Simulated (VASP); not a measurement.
## HfO2: single point with LDA

HfO2:

```
Hf O
1.0
     0.00000    2.52918    2.52918
     2.52918    0.00000    2.52918
     2.52918    2.52918    0.00000
Hf O
1 2
Direct
  0.00000 0.00000 0.00000
  0.25000 0.25000 0.25000
  0.75000 0.75000 0.75000
```

```yaml
Program: VASP 6.6.1
Task: single point
Functional: LDA
Potentials_or_basis: VASP PAW LDA potentials, release 64 (Hf_pv, O)
Cutoff: 600 eV
k_mesh: 6 × 6 × 6
Occupations: gaussian, width 0.01 eV
Spin: no spin polarisation
Dipole_correction: no
Further_INCAR_settings: ALGO = Normal; EDIFF = 1e-06; NBANDS = 18
```

```
Pressure               : -12.3 GPa
Band gap on the k mesh : 3.61 eV, direct
```

Levels at points of the mesh, in eV from the valence-band top:
```
           k point  band 8  band 9  band 10  band 11  band 12  band 13  band 14  band 15
(0.00, 0.00, 0.00)   -5.45   -0.62    -0.62    -0.62     3.70     3.70     5.75    10.45
(0.50, 0.00, 0.00)   -3.08   -2.77    -1.85    -1.85     4.45     4.45     7.00     8.82
(0.50, 0.50, 0.00)   -3.50   -1.56    -1.56     0.00     3.61     5.36     6.66     8.14
```

Wall time 6.2 s on 1 thread of Intel(R) Xeon(R) 6975P-C (Granite Rapids), on a shared host, peak memory 0.15 GiB.

Caveat: spin-orbit coupling is left out, which moves the levels of the heavy elements. LDA gaps usually lie below the measured ones, often by a third to a half.
